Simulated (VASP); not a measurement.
TiAsS3:

```
CELL_PARAMETERS angstrom
4.60065 0.00000 0.00000
0.00000 4.60065 0.00000
0.00000 0.00000 4.60065
ATOMIC_POSITIONS crystal
Ti 0.00000 0.00000 0.00000
As 0.50000 0.50000 0.50000
S 0.50000 0.00000 0.00000
S 0.00000 0.00000 0.50000
S 0.00000 0.50000 0.00000
```

The cell was generated, and may not be a known phase.

| Item | Value |
| --- | --- |
| Program | VASP 6.6.1 |
| Task | relaxation of cell and atoms |
| Functional | PBE |
| Potentials or basis | VASP PAW PBE potentials, release 64 (Ti_sv, As, S) |
| Cutoff | 500 eV |
| k mesh | 3 × 3 × 3 |
| Occupations | gaussian, width 0.15 eV |
| Spin | collinear spin |
| Starting moments | [1.0, 0.0, 0.0, 0.0, 0.0] μB |

At the start: pressure 5.9 GPa; volume 19.48 Å³/atom.

How do energy, volume and symmetry change on relaxing?

Over 3 steps the energy falls by 23.4 meV/atom and the volume is 20.81 Å³/atom (+6.8 %); space group Pm-3m (No. 221, to 0.1 Å) before and after; moment 0.00 μB per cell.

The path:
| step | energy change (eV) | largest force (eV/Å) | pressure (GPa) | volume (Å³) |
| --- | --- | --- | --- | --- |
| 1 | 0.0000 | 0.0000 | 5.90 | 97.38 |
| 2 | -0.0842 | 0.0000 | -2.47 | 107.83 |
| 3 | -0.1171 | 0.0000 | 0.07 | 104.03 |

Final structure:
```cif
data_structure
_symmetry_space_group_name_H-M 'P 1'
_symmetry_Int_Tables_number 1
_cell_length_a 4.7031
_cell_length_b 4.7031
_cell_length_c 4.7031
_cell_angle_alpha 90.000
_cell_angle_beta 90.000
_cell_angle_gamma 90.000
_cell_volume 104.03
loop_
_atom_site_label
_atom_site_type_symbol
_atom_site_fract_x
_atom_site_fract_y
_atom_site_fract_z
_atom_site_occupancy
Ti1 Ti 0.00000 0.00000 0.00000 1
As1 As 0.50000 0.50000 0.50000 1
S1 S 0.50000 0.00000 0.00000 1
S2 S 0.00000 0.00000 0.50000 1
S3 S 0.00000 0.50000 0.00000 1
```

Caveat: the k points lie up to 0.45 Å⁻¹ apart in the final cell.

Cost: the PBE cell relaxation behind this (5 atoms in its input) took 4.1 min of wall time on one MPI rank of Intel Xeon 8481C. The command was `mpirun -np 1 vasp_std > vasp.out`. The host was shared with other jobs.
